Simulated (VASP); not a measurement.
# CsSi2N3 (I4/mmm) in VASP: a series of runs

The runs below take CsSi2N3 through single point, with PBE.

Program: VASP 6.6.1. These are calculated values, not measurements. Logs are shortened: lines on timing, memory, paths and dates and some standing lists are left out, and cuts for length are marked.

### Step 1. The cell of the first run

The structure is tetragonal, space group I4/mmm (No. 139). The conventional cell has a = 6.031 Å, b = 6.031 Å, c = 7.306 Å, α = 90.00°, β = 90.00°, γ = 90.00°. Cs (site symmetry 4/mmm) has 6 N at 3.02 to 3.65 Å and 8 Si at 3.53 Å within 4.0 Å. Si (site symmetry -4m2) has 2 N at 1.83 Å within 2.4 Å. Within 2.4 Å of N (site symmetry mmm) lie 2 Si at 1.83 Å. Within 4.0 Å of N (site symmetry 4/mmm) lie 4 N at 3.02 Å and 8 Si at 3.53 Å and 2 Cs at 3.65 Å.

The cell was generated, and may not be a known phase.

### Step 2. Single point, PBE

Contents of INCAR:

```
  PREC = Accurate
  ENCUT = 600
  EDIFF = 1E-6
  ISMEAR = 0
  SIGMA = 0.1
  LREAL = False
  LASPH = True
  NELM = 120
  ALGO = Normal
  ISIF = 2
  LWAVE = False
  LCHARG = False
  GGA = PE
  NBANDS = 25
  GGA_COMPAT = False
```

Contents of KPOINTS:

```
Automatic mesh
0
Gamma
  4 4 4
```

Contents of POSCAR:

```
CsSi2N3
1.0
   -3.0153249100      3.0153249100      3.6531771800
    3.0153249100     -3.0153249100      3.6531771800
    3.0153249100      3.0153249100     -3.6531771800
Cs Si N
1 2 3
Direct
    0.5000000000      0.5000000000      0.0000000000
    0.7500000000      0.2500000000      0.5000000000
    0.2500000000      0.7500000000      0.5000000000
    0.5000000000      0.0000000000      0.5000000000
    0.0000000000      0.5000000000      0.5000000000
    0.0000000000      0.0000000000      0.0000000000
```

Potentials or basis: VASP PAW PBE potentials, release 64 (Cs_sv, Si, N).

Started as:

```
> cat potpaw_PBE.64/Cs_sv/POTCAR potpaw_PBE.64/Si/POTCAR potpaw_PBE.64/N/POTCAR > POTCAR
> mpirun -np 1 vasp_std > vasp.out
```

OUTCAR:

```text
PREC = Accurate
   ENCUT = 600
   EDIFF = 1E-6
   ISMEAR = 0
   LREAL = False
   LASPH = True
   NELM = 120
   ISIF = 2
   GGA = PE

 ion  position               nearest neighbor table
   1  0.500  0.500  0.000-
   2  0.750  0.250  0.500-   4 1.83   5 1.83
   3  0.250  0.750  0.500-   4 1.83   5 1.83
   4  0.500  0.000  0.500-   2 1.83   3 1.83
   5  0.000  0.500  0.500-   2 1.83   3 1.83
   6  0.000  0.000  0.000-

  LATTYP: Found a body centered tetragonal cell.
 ALAT       =     6.0306498200
 C/A-ratio  =     1.2115368290

  Lattice vectors:

 A1 = (  -3.0153249100,   3.0153249100,   3.6531771800)
 A2 = (   3.0153249100,  -3.0153249100,   3.6531771800)
 A3 = (   3.0153249100,   3.0153249100,  -3.6531771800)

Analysis of symmetry for initial positions (statically):
=====================================================================
 Subroutine PRICEL returns:
 Original cell was already a primitive cell.

 Routine SETGRP: Setting up the symmetry group for a
 body centered tetragonal supercell.

 Subroutine GETGRP returns: Found 16 space group operations
 (whereof 16 operations were pure point group operations)
 out of a pool of 16 trial point group operations.

The static configuration has the point symmetry D_4h.

Analysis of symmetry for dynamics (positions and initial velocities):
=====================================================================
 Subroutine PRICEL returns:
 Original cell was already a primitive cell.

 Routine SETGRP: Setting up the symmetry group for a
 body centered tetragonal supercell.

 Subroutine GETGRP returns: Found 16 space group operations
 (whereof 16 operations were pure point group operations)
 out of a pool of 16 trial point group operations.

The dynamic configuration has the point symmetry D_4h.

 Subroutine INISYM returns: Found 16 space group operations
 (whereof 16 operations are pure point group operations),
 and found     1 'primitive' translations

----------------------------------------------------------------------------------------

                                     Primitive cell

  volume of cell :     132.8614
[... 81 lines left out ...]
   LSORBIT =      F    spin-orbit coupling
   LASPH  =      T    aspherical Exc in radial PAW
   ENCUT  =  600.0 eV  44.10 Ry    6.64 a.u.  11.21 11.21 11.21*2*pi/ulx,y,z
   NELM   =    120;   NELMIN=  2; NELMDL= -5     # of ELM steps
   EDIFF  = 0.1E-05   stopping-criterion for ELM
   LREAL  =      F    real-space projection
   EDIFFG = 0.1E-04   stopping-criterion for IOM
   NSW    =      0    number of steps for IOM
   IBRION =     -1    ionic relax: 0-MD 1-quasi-New 2-CG
   NFREE  =      0    steps in history (QN), initial steepest desc. (CG)
   ISIF   =      2    stress and relaxation
   ISYM   =      2    0-nonsym 1-usesym 2-fastsym
   POTIM  = 0.5000    time-step for ionic-motion
   TEBEG  =    0.0;   TEEND  =   0.0 temperature during run
   PSTRESS=    0.0 pullay stress
   NELECT =      32.0000    total number of electrons
   NUPDOWN=      -1.0000    fix difference up-down
   EMIN   =  10.00;   EMAX   =-10.00  energy-range for DOS
   EFERMI =   0.00;   METHOD = LEGACY
   ISMEAR =     0;   SIGMA  =   0.10  broadening in eV -4-tet -1-fermi 0-gaus
   EFERMI_NEDOS =   21; number of points for ismear=-14 and -15
   IALGO  =     38    algorithm
   IMIX   =      4    mixing-type and parameters
     AMIX     =   0.40;   BMIX     =  1.00
     AMIX_MAG =   1.60;   BMIX_MAG =  1.00
  volume/ion in A,a.u.               =      22.14       149.43
  Fermi-wavevector in a.u.,A,eV,Ry     =   1.018572  1.924822 14.115900  1.037489
  Thomas-Fermi vector in A             =   2.152037
   LORBIT       =      0    0 simple, 1 ext, 2 COOP (PROOUT), +10 PAW based schemes
   GGA     = PE    functional components
   LHFCALC =     F    Hartree Fock is set to
   AEXX    =    0.0000 exact exchange contribution
   IVDW    =     0    specifies the selected vdW correction
   LEPSILON=     F    determine dielectric tensor
   LRPA    =     F    only Hartree local field effects (RPA)
 non-spin polarized calculation
 Gauss-broadening in eV      SIGMA  =   0.10
  energy-cutoff  :      600.00
  volume of cell :      132.86
 maximum number of plane-waves:      4448
 NGX is ok and might be reduce to    48

 number of electron      31.9999997 magnetization

 Free energy of the ion-electron system (eV)
  ---------------------------------------------------
  ext. energy  EPLUGINS =         0.00000000
  ---------------------------------------------------
  free energy    TOTEN  =       -27.53000563 eV

  energy without entropy =      -27.47744067  energy(sigma->0) =      -27.50372315

 E-fermi :   1.9727     XC(G=0):  -8.6706

 val. band max:        1.9710200041   @ k =  -0.2500  -0.2500   0.2500
 cond. band min:       1.9736967690   @ k =  -0.2500   0.2500   0.0000
 fundamental gap:      0.0026767650
 Fermi energy:         1.9727161779

 k-point     1 :       0.0000    0.0000    0.0000
  band No.  band energies     occupation
      1     -18.6700      2.00000
      2     -13.0442      2.00000
      3     -12.3594      2.00000
      4      -9.6752      2.00000
      5      -6.9533      2.00000
      6      -5.9254      2.00000
[... 353 lines left out ...]
     24       8.0620      0.00000
     25       8.4261      0.00000

------------------------ aborting loop because EDIFF is reached ----------------------------------------

  FORCE on cell =-STRESS in cart. coord.  units (eV):
  Direction    XX          YY          ZZ          XY          YZ          ZX
  --------------------------------------------------------------------------------------
  -------------------------------------------------------------------------------------
  Total        2.5881436      2.5881436    -17.1569559      0.0000000      0.0000000      0.0000000
  in kB       31.2104478     31.2104478   -206.8958875      0.0000000      0.0000000      0.0000000
  external PRESSURE =     -48.1583306 kB  Pullay stress =       0.0000000 kB

 VOLUME and BASIS-vectors are now :
 -----------------------------------------------------------------------------
  energy-cutoff  :      600.00
  volume of cell :      132.86
      direct lattice vectors                 reciprocal lattice vectors
    -3.015324910  3.015324910  3.653177180     0.000000000  0.165819610  0.136867164
     3.015324910 -3.015324910  3.653177180     0.165819610  0.000000000  0.136867164
     3.015324910  3.015324910 -3.653177180     0.165819610  0.165819610  0.000000000

 POSITION                                       TOTAL-FORCE (eV/Angst)
 -----------------------------------------------------------------------------------
      0.00000      0.00000      3.65318         0.000000     -0.000000      0.000000
      0.00000      3.01532      1.82659         0.000000      0.000000     -0.000000
      3.01532      0.00000      1.82659        -0.000000      0.000000      0.000000
      0.00000      3.01532      0.00000         0.000000     -0.000000      0.000000
      3.01532      0.00000      0.00000         0.000000     -0.000000      0.000000
      0.00000      0.00000      0.00000         0.000000     -0.000000      0.000000
 -----------------------------------------------------------------------------------
    total drift:                               -0.000000     -0.000000      0.000000

  FREE ENERGIE OF THE ION-ELECTRON SYSTEM (eV)
  ---------------------------------------------------
  free  energy   TOTEN  =       -27.5300056284 eV

  energy  without entropy=      -27.4774406729  energy(sigma->0) =      -27.50372315
```

OSZICAR:

```text
N       E                     dE             d eps       ncg     rms          rms(c)
DAV:   1     0.157960416834E+03    0.15796E+03   -0.14468E+04   650   0.123E+03
DAV:   2    -0.155257522496E+02   -0.17349E+03   -0.15894E+03   814   0.214E+02
DAV:   3    -0.324366935260E+02   -0.16911E+02   -0.16301E+02   793   0.705E+01
DAV:   4    -0.327353190224E+02   -0.29863E+00   -0.29768E+00   812   0.103E+01
DAV:   5    -0.327410956332E+02   -0.57766E-02   -0.57734E-02   858   0.129E+00    0.134E+01
DAV:   6    -0.292833765878E+02    0.34577E+01   -0.26070E+01   776   0.264E+01    0.116E+01
DAV:   7    -0.292714567221E+02    0.11920E-01   -0.62196E+00   728   0.115E+01    0.103E+01
DAV:   8    -0.275873891551E+02    0.16841E+01   -0.26010E+00   834   0.793E+00    0.269E+00
DAV:   9    -0.276008000860E+02   -0.13411E-01   -0.51922E-01   791   0.337E+00    0.302E+00
DAV:  10    -0.275914072374E+02    0.93928E-02   -0.13973E-01   745   0.191E+00    0.233E+00
DAV:  11    -0.275343782860E+02    0.57029E-01   -0.25542E-02   737   0.805E-01    0.779E-01
DAV:  12    -0.275298867258E+02    0.44916E-02   -0.95648E-03   858   0.349E-01    0.188E-01
DAV:  13    -0.275302062261E+02   -0.31950E-03   -0.12883E-03   890   0.178E-01    0.171E-01
DAV:  14    -0.275300020176E+02    0.20421E-03   -0.23160E-04   866   0.705E-02    0.180E-02
DAV:  15    -0.275300055299E+02   -0.35124E-05   -0.18074E-05   777   0.235E-02    0.112E-02
DAV:  16    -0.275300057641E+02   -0.23415E-06   -0.12682E-05   771   0.194E-02    0.962E-03
DAV:  17    -0.275300056284E+02    0.13569E-06   -0.11528E-06   513   0.654E-03
   1 F= -.27530006E+02 E0= -.27503723E+02  d E =-.525650E-01
```

Run time: 1.8 min. Hardware: 1 thread of Intel Xeon 8481C, shared host; peak memory 0.34 GiB.

What came out:

```yaml
Free_energy: -27.5300 eV
Pressure: -4.8 GPa
Band_gap_on_the_k_mesh: zero (bands 16 and 17 overlap by 0.72 eV)
```

Caveat: the stress differs along the axes, from -21 to 3 GPa; spin-orbit coupling is left out, which moves the levels of the heavy elements.

### Step 3. Single point, PBE, collinear spin, ferromagnetic start

Contents of INCAR:

```
SYSTEM = CsSi2N3
ALGO = Normal
EDIFF = 1E-6
ENCUT = 600
GGA = PE
GGA_COMPAT = .False.
ISIF = 2
ISMEAR = 0
ISPIN = 2
LASPH = .True.
LCHARG = .False.
LORBIT = 11
LREAL = .False.
LWAVE = .False.
MAGMOM = 0 0 0 1 1 1
NBANDS = 29
NELM = 200
PREC = Accurate
SIGMA = 0.1
```

Contents of KPOINTS:

```
k-points
0
Gamma
  4 4 4
  0 0 0
```

POSCAR is that of step 2.

Potentials or basis: VASP PAW PBE potentials, release 64 (Cs_sv, Si, N).

Started as:

```
> cat potpaw_PBE.64/Cs_sv/POTCAR potpaw_PBE.64/Si/POTCAR potpaw_PBE.64/N/POTCAR > POTCAR
> mpirun -np 1 vasp_std > vasp.out
```

Wall time 4.5 min (1 thread of Intel Xeon 8481C, shared host); peak memory 0.45 GiB.

The run converged. Its results:

```yaml
Free_energy: -28.6568 eV
Pressure: -3.3 GPa
Net_moment: 1.65 μB per cell
Site_moments: Cs -0.03; Si -0.11; N +0.02, +1.63 (each value once) μB
Valence_electrons_inside_the_program's_atomic_spheres: Cs 6.63; Si 1.50; N 3.62, 3.30 (each value once)
```

Stress tensor (GPa, compression positive):
```
  5.72   0.00   0.00
  0.00   5.72   0.00
  0.00   0.00 -21.45
```

Levels at points of the mesh, in eV from the Fermi level:
Spin up:
| k point | band 15 | band 16 | band 17 | band 18 | band 19 | band 20 |
| --- | --- | --- | --- | --- | --- | --- |
| (0.00, 0.00, 0.00) | -1.74 | -0.73 | -0.73 | -0.33 | -0.33 | 2.92 |
| (0.50, 0.00, 0.00) | -1.72 | -0.97 | 0.16 | 0.23 | 1.66 | 2.24 |
| (0.50, 0.50, 0.00) | -2.04 | -1.86 | -1.65 | 0.92 | 1.74 | 1.88 |
| (0.50, 0.50, 0.50) | -1.53 | -0.88 | -0.88 | 1.35 | 1.35 | 2.10 |
Spin down:
| k point | band 12 | band 13 | band 14 | band 15 | band 16 | band 17 | band 18 | band 19 |
| --- | --- | --- | --- | --- | --- | --- | --- | --- |
| (0.00, 0.00, 0.00) | -2.72 | -1.47 | -1.47 | -0.85 | -0.85 | 0.68 | 2.14 | 2.14 |
| (0.50, 0.00, 0.00) | -2.34 | -1.80 | -0.78 | -0.16 | 0.39 | 1.35 | 1.66 | 1.80 |
| (0.50, 0.50, 0.00) | -2.66 | -2.00 | -1.74 | -0.60 | 1.31 | 1.35 | 1.36 | 1.52 |
| (0.50, 0.50, 0.50) | -2.29 | -1.41 | -1.41 | 0.29 | 0.86 | 0.86 | 2.08 | 2.08 |

Caveat: the stress differs along the axes, from -21 to 6 GPa; spin-orbit coupling is left out, which moves the levels of the heavy elements.

The gap in the log of VASP goes by the Fermi energy; the results here count the filled bands.